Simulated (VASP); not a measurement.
# CaGeH4 (P4/nbm) in VASP: further runs, part 2 of 2

VASP 6.6.1. Earlier steps stand in the parts before.

### 3 Single point, PBE

This run uses another cell than the first one, of 11.60 Å³/atom.

INCAR

```
  PREC = Accurate
  ENCUT = 500
  EDIFF = 1E-6
  ISMEAR = 0
  SIGMA = 0.1
  LREAL = F
  LASPH = T
  NELM = 120
  ALGO = Normal
  ISIF = 2
  LWAVE = F
  LCHARG = F
  GGA = PE
  NBANDS = 40
  GGA_COMPAT = F
```

KPOINTS

```
regular mesh
0
Gamma
  8 8 8
```

POSCAR

```
CaGeH4
1.0
    4.9874384378      0.0000000000      0.0000000000
    0.0000000000      4.9874384378      0.0000000000
    0.0000000000      0.0000000000      5.5943762268
Ca Ge H
2 2 8
Direct
    0.0000000000      0.0000000000      0.0000000000
    0.5000000000      0.5000000000      0.0000000000
    0.0000000000      0.0000000000      0.5000000000
    0.5000000000      0.5000000000      0.5000000000
    0.2849618202      0.7849618202      0.2796886967
    0.2150381798      0.2849618202      0.2796886967
    0.7150381798      0.2150381798      0.2796886967
    0.7849618202      0.7150381798      0.2796886967
    0.2849618202      0.2150381798      0.7203113033
    0.2150381798      0.7150381798      0.7203113033
    0.7150381798      0.7849618202      0.7203113033
    0.7849618202      0.2849618202      0.7203113033
```

Potentials or basis: VASP PAW PBE potentials, release 64 (Ca_sv, Ge_d, H).

Launch:

```
cat potpaw_PBE.64/Ca_sv/POTCAR potpaw_PBE.64/Ge_d/POTCAR potpaw_PBE.64/H/POTCAR > POTCAR
mpirun -np 1 vasp_std > vasp.out
```

OUTCAR:

```text
PREC = Accurate
   ENCUT = 500
   EDIFF = 1E-6
   ISMEAR = 0
   LREAL = F
   LASPH = T
   NELM = 120
   ISIF = 2
   GGA = PE

 ion  position               nearest neighbor table
   1  0.000  0.000  0.000-   3 2.80   3 2.80
   2  0.500  0.500  0.000-   4 2.80   4 2.80
   3  0.000  0.000  0.500-   1 2.80   1 2.80
   4  0.500  0.500  0.500-   2 2.80   2 2.80
   5  0.285  0.785  0.280-
[... 1262 lines left out ...]
  in kB       -0.6960427     -0.6960427      0.7805195      0.0000000      0.0000000      0.0000000
  external PRESSURE =      -0.2038553 kB  Pullay stress =       0.0000000 kB

 VOLUME and BASIS-vectors are now :
 -----------------------------------------------------------------------------
  energy-cutoff  :      500.00
  volume of cell :      139.16
      direct lattice vectors                 reciprocal lattice vectors
     4.987438438  0.000000000  0.000000000     0.200503728  0.000000000  0.000000000
     0.000000000  4.987438438  0.000000000     0.000000000  0.200503728  0.000000000
     0.000000000  0.000000000  5.594376227     0.000000000  0.000000000  0.178750938

 POSITION                                       TOTAL-FORCE (eV/Angst)
 -----------------------------------------------------------------------------------
      0.00000      0.00000      0.00000         0.000000      0.000000      0.000000
      2.49372      2.49372      0.00000         0.000000     -0.000000      0.000000
      0.00000      0.00000      2.79719         0.000000      0.000000      0.000000
      2.49372      2.49372      2.79719         0.000000     -0.000000      0.000000
      1.42123      3.91495      1.56468         0.001062      0.001062      0.005151
      1.07249      1.42123      1.56468        -0.001062      0.001062      0.005151
      3.56621      1.07249      1.56468        -0.001062     -0.001062      0.005151
      3.91495      3.56621      1.56468         0.001062     -0.001062      0.005151
      1.42123      1.07249      4.02969         0.001062     -0.001062     -0.005151
      1.07249      3.56621      4.02969        -0.001062     -0.001062     -0.005151
      3.56621      3.91495      4.02969        -0.001062      0.001062     -0.005151
      3.91495      1.42123      4.02969         0.001062      0.001062     -0.005151
 -----------------------------------------------------------------------------------
    total drift:                                0.000000      0.000000      0.000000

  FREE ENERGIE OF THE ION-ELECTRON SYSTEM (eV)
  ---------------------------------------------------
  free  energy   TOTEN  =       -37.6727531371 eV

  energy  without entropy=      -37.6686552823  energy(sigma->0) =      -37.67070421
```

OSZICAR:

```text
N       E                     dE             d eps       ncg     rms          rms(c)
DAV:   1     0.561822005059E+03    0.56182E+03   -0.25886E+04  7328   0.245E+03
DAV:   2     0.507471884009E+02   -0.51107E+03   -0.49197E+03  6008   0.775E+02
DAV:   3    -0.320759723847E+02   -0.82823E+02   -0.81629E+02  7112   0.174E+02
DAV:   4    -0.393130263679E+02   -0.72371E+01   -0.72093E+01 10328   0.540E+01
DAV:   5    -0.395170475501E+02   -0.20402E+00   -0.20379E+00  8544   0.822E+00    0.855E+00
DAV:   6    -0.379746144145E+02    0.15424E+01   -0.16198E+00  8912   0.100E+01    0.433E+00
DAV:   7    -0.376650807164E+02    0.30953E+00   -0.13077E+00  7992   0.438E+00    0.999E-01
DAV:   8    -0.376682044786E+02   -0.31238E-02   -0.15762E-01  7616   0.306E+00    0.370E-01
DAV:   9    -0.376717049548E+02   -0.35005E-02   -0.18498E-02  8696   0.976E-01    0.163E-01
DAV:  10    -0.376726496524E+02   -0.94470E-03   -0.42061E-03  8360   0.398E-01    0.625E-02
DAV:  11    -0.376727426393E+02   -0.92987E-04   -0.53034E-04  7848   0.159E-01    0.186E-02
DAV:  12    -0.376727513942E+02   -0.87548E-05   -0.64760E-05  8760   0.357E-02    0.589E-03
DAV:  13    -0.376727535396E+02   -0.21455E-05   -0.75358E-06  7384   0.175E-02    0.206E-03
DAV:  14    -0.376727531371E+02    0.40258E-06   -0.76741E-07  4968   0.747E-03
   1 F= -.37672753E+02 E0= -.37670704E+02  d E =-.409785E-02
```

stdout:

```text
POSCAR found type information on POSCAR CaGeH
 POSCAR found :  3 types and      12 ions
 scaLAPACK will be used
 LDA part: xc-table for (Slater+PW92), standard interpolation
 POSCAR, INCAR and KPOINTS ok, starting setup
 FFT: planning ... GRIDC
 FFT: planning ... GRID_SOFT
 FFT: planning ... GRID
 WAVECAR not read
 entering main loop
```

Wall time 4.2 min (1 thread of Intel Xeon 6975P-C (Granite Rapids), shared host); peak memory 0.45 GiB.

What came out:

* Free energy: -37.6728 eV
* Pressure: 0.0 GPa
* Largest force: 0.005 eV/Å
* Band gap on the k mesh: zero (bands 28 and 29 overlap by 1.42 eV)

Forces on the atoms (eV/Å):
```
Ca   0.000  0.000  0.000
Ca   0.000  0.000  0.000
Ge   0.000  0.000  0.000
Ge   0.000  0.000  0.000
H    0.001  0.001  0.005
H   -0.001  0.001  0.005
H   -0.001 -0.001  0.005
H    0.001 -0.001  0.005
H    0.001 -0.001 -0.005
H   -0.001 -0.001 -0.005
H   -0.001  0.001 -0.005
H    0.001  0.001 -0.005
```

Levels at points of the mesh, in eV from the Fermi level:
```csv
k point,band 26,band 27,band 28,band 29,band 30,band 31
"(0.00, 0.00, 0.00)",-2.19,-1.86,-0.79,0.36,1.99,2.04
"(0.50, 0.00, 0.00)",-2.88,-1.50,-1.50,1.21,1.21,2.07
"(0.50, 0.50, 0.00)",-3.25,-0.92,-0.92,2.35,2.35,2.97
"(0.00, 0.00, 0.50)",-1.27,-1.22,-1.20,0.36,0.69,1.39
"(0.50, 0.00, 0.50)",-2.69,-1.61,-1.61,0.57,0.57,3.39
"(0.50, 0.50, 0.50)",-3.12,0.86,0.86,1.19,1.19,2.27
```

### 4 Relaxation of cell and atoms, PBE

This run uses another cell than the first one, of 11.59 Å³/atom.

INCAR

```
SYSTEM = CaGeH4
  PREC = Accurate
  ENCUT = 500
  EDIFF = 1E-7
  ISMEAR = 0
  SIGMA = 0.1
  LREAL = .False.
  LASPH = .True.
  NELM = 120
  ALGO = Normal
  ISIF = 3
  LWAVE = .False.
  LCHARG = .False.
  GGA = PE
  IBRION = 2
  NSW = 100
  EDIFFG = -0.01
  GGA_COMPAT = .False.
  NELMIN = 4
```

KPOINTS

```
regular mesh
0
Gamma
  8 8 8
  0 0 0
```

POSCAR

```
CaGeH4
1.0
    4.9895111788      0.0000000000      0.0000000000
    0.0000000000      4.9895111788      0.0000000000
    0.0000000000      0.0000000000      5.5867510267
Ca Ge H
2 2 8
Direct
    0.0000000000      0.0000000000      0.0000000000
    0.5000000000      0.5000000000      0.0000000000
    0.0000000000      0.0000000000      0.5000000000
    0.5000000000      0.5000000000      0.5000000000
    0.2856909321      0.7856909321      0.2800412506
    0.2143090679      0.2856909321      0.2800412506
    0.7143090679      0.2143090679      0.2800412506
    0.7856909321      0.7143090679      0.2800412506
    0.2856909321      0.2143090679      0.7199587494
    0.2143090679      0.7143090679      0.7199587494
    0.7143090679      0.7856909321      0.7199587494
    0.7856909321      0.2856909321      0.7199587494
```

Launch:

```
cat potpaw_PBE.64/Ca_sv/POTCAR potpaw_PBE.64/Ge_d/POTCAR potpaw_PBE.64/H/POTCAR > POTCAR
mpirun -np 1 vasp_std > vasp.out
```

Wall time 6 min (1 thread of Intel Xeon Platinum 8488C (Sapphire Rapids), shared host); peak memory 0.43 GiB.

It converged, with:

* Free energy: -37.6727 eV
* Energy gained by relaxing: 0.0 meV/atom
* Ionic steps: 2
* Pressure after relaxing: 0.0 GPa
* Band gap on the k mesh: zero (bands 28 and 29 overlap by 1.42 eV)

Stress tensor (GPa, compression positive):
```
-0.09  0.00  0.00
 0.00 -0.09  0.00
 0.00  0.00  0.10
```

Step by step:
| step | energy change (eV) | largest force (eV/Å) | pressure (GPa) | volume (Å³) |
| --- | --- | --- | --- | --- |
| 1 | 0.0000 | 0.0019 | 0.00 | 139.08 |
| 2 | -0.0003 | 0.0016 | -0.03 | 139.08 |

Final structure:
```yaml
crystal:
  lattice:
    - [4.98685, 0.00000, 0.00000]
    - [0.00000, 4.98685, 0.00000]
    - [0.00000, 0.00000, 5.59259]
  atoms:
    - { symbol: Ca, position: [0.00000, 0.00000, 0.00000] }
    - { symbol: Ca, position: [0.50000, 0.50000, 0.00000] }
    - { symbol: Ge, position: [0.00000, 0.00000, 0.50000] }
    - { symbol: Ge, position: [0.50000, 0.50000, 0.50000] }
    - { symbol: H, position: [0.28568, 0.78568, 0.28004] }
    - { symbol: H, position: [0.21432, 0.28568, 0.28004] }
    - { symbol: H, position: [0.71432, 0.21432, 0.28004] }
    - { symbol: H, position: [0.78568, 0.71432, 0.28004] }
    - { symbol: H, position: [0.28568, 0.21432, 0.71996] }
    - { symbol: H, position: [0.21432, 0.71432, 0.71996] }
    - { symbol: H, position: [0.71432, 0.78568, 0.71996] }
    - { symbol: H, position: [0.78568, 0.28568, 0.71996] }
```

Levels at points of the mesh, in eV from the Fermi level:
```tsv
k point	band 26	band 27	band 28	band 29	band 30	band 31
(0.00, 0.00, 0.00)	-2.19	-1.86	-0.81	0.36	2.01	2.04
(0.50, 0.00, 0.00)	-2.89	-1.50	-1.50	1.21	1.21	2.07
(0.50, 0.50, 0.00)	-3.26	-0.91	-0.91	2.35	2.35	2.97
(0.00, 0.00, 0.50)	-1.27	-1.22	-1.21	0.35	0.70	1.39
(0.50, 0.00, 0.50)	-2.69	-1.61	-1.61	0.56	0.56	3.40
(0.50, 0.50, 0.50)	-3.12	0.87	0.87	1.18	1.18	2.26
```

### 5 Overview

| task | cell | k mesh | gap on the mesh (eV) | pressure (GPa) | relaxed volume (Å³/atom) | largest force (eV/Å) |
| --- | --- | --- | --- | --- | --- | --- |
| relaxation of cell and atoms | relaxed from a = 4.896, b = 4.896, c = 6.189 Å, 12 atoms, atomic positions A | 4 × 4 × 4 | none | 0.0 | 11.57 | 0.02 |
| single point | a = 4.987, b = 4.987, c = 5.594 Å, 12 atoms, atomic positions B | 8 × 8 × 8 | none | 0.0 | - | 0.01 |
| relaxation of cell and atoms | relaxed from a = 4.990, b = 4.990, c = 5.587 Å, 12 atoms, atomic positions C | 8 × 8 × 8 | none | 0.0 | 11.59 | - |

Alike in all rows: level PBE; potentials or basis VASP PAW PBE potentials, release 64 (Ca_sv, Ge_d, H); no spin polarisation; cutoff (eV) 500; smearing gaussian 0.1 eV.

Total energies depend on the potentials used, so only differences within one code and one set of settings carry meaning.
